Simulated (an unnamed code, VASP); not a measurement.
# Two plane-wave programs on TaS2

INCAR

```
SYSTEM = TaS2
  PREC = Accurate
  ENCUT = 400
  EDIFF = 1E-6
  ISMEAR = 0
  SIGMA = 0.04
  LREAL = .FALSE.
  LASPH = .TRUE.
  NELM = 120
  ALGO = Normal
  ISIF = 2
  LWAVE = .FALSE.
  LCHARG = .TRUE.
  LDIPOL = .TRUE.
  IDIPOL = 3
  DIPOL = 0.5 0.5 0.379
  GGA = PS
  IVDW = 13
  LELF = .TRUE.
  LVHAR = .TRUE.
  LVACPOTAV = .TRUE.
  NBANDS = 18
  GGA_COMPAT = .FALSE.
  NELMDL = -8
```

The input KPOINTS:

```
Automatic mesh
0
G
  12 12 1
  0 0 0
```

POSCAR

```
TaS2
1.0
    3.2376259060      0.0000000000      0.0000000000
   -1.6188129530      2.8038662825      0.0000000000
    0.0000000000      0.0000000000     24.5200000000
S Ta
2 1
Direct
    0.6666666667      0.3333333333      0.3148567443
    0.6666666667      0.3333333333      0.4433608134
    0.3333333333      0.6666666667      0.3793953950
```

Input for the unnamed code:

```yaml
crystal:
  lattice:
    - [3.237625906, 0.0, 0.0]
    - [-1.618812953, 2.8038662825, 0.0]
    - [0.0, 0.0, 24.52]
  atoms:
    - { symbol: S, position: [0.6666666667, 0.3333333333, 0.3148567443] }
    - { symbol: Ta, position: [0.3333333333, 0.6666666667, 0.379395395] }
    - { symbol: S, position: [0.6666666667, 0.3333333333, 0.4433608134] }
basis:
  ecutwfc: 420
kpoints:
  mp_grid: { grid: [12, 12, 1] }
hamiltonian:
  xc: pbesol
  dispersion: d4
  pseudopotentials: { kind: paw, paw: { folder: soft_1 } }
scf:
  occupations: { method: gaussian, width: 0.04 }
  n_extra_bands: 7
  max_iter: 160
output:
  forces: true
  eigenvalues: true
  write_density: true
  write_potential: true
  elf: true
  volumetric_format: npy
efield:
  axis: 3
  dipole_correction: true
```

Alike in both runs: task single point; functional PBEsol; dispersion D4; k mesh 12 × 12 × 1; occupations gaussian, width 0.04 eV; no spin polarisation.

```csv
,VASP,unnamed code
version,VASP 6.6.1,unnamed code
potentials or method,"VASP PAW PBE potentials, release 64 (S, Ta_pv), cutoff 400 eV","scalar-relativistic, plane waves, PAW"
valence electrons in the cell,23,25
```

```tsv
	VASP	unnamed code	unnamed code less VASP
gap on the k mesh at the Fermi level (eV)	none	none	-
rms of the force components (eV/Å)	0.074	0.073	-0.0003
```

VASP's potentials were made for PBE, not for PBEsol, and the unnamed code warns of the same on its side. A gap of «none» marks a metal or a gap that the smearing closes. VASP's potentials hold 23 valence electrons a cell and the unnamed code's 25, so a difference there can come from the potentials and not from the codes. The unnamed code's warnings: xc potential rough in thin density.

Spin-orbit coupling is off throughout.

How long it took:

- unnamed code: 3.7 s of wall time on 2 threads of an Intel Xeon 6975P-C (Granite Rapids), started by `dft run input.yaml --threads 2 --pin off --max-ram 5120MiB --backend cpu --events-out ev --progress --plain --runs-dir out`.

Each time is that of a single run on a shared host, so it is rough. A time includes anything else that the run computed. The unnamed code was a development build. These times show the scale of the cost.
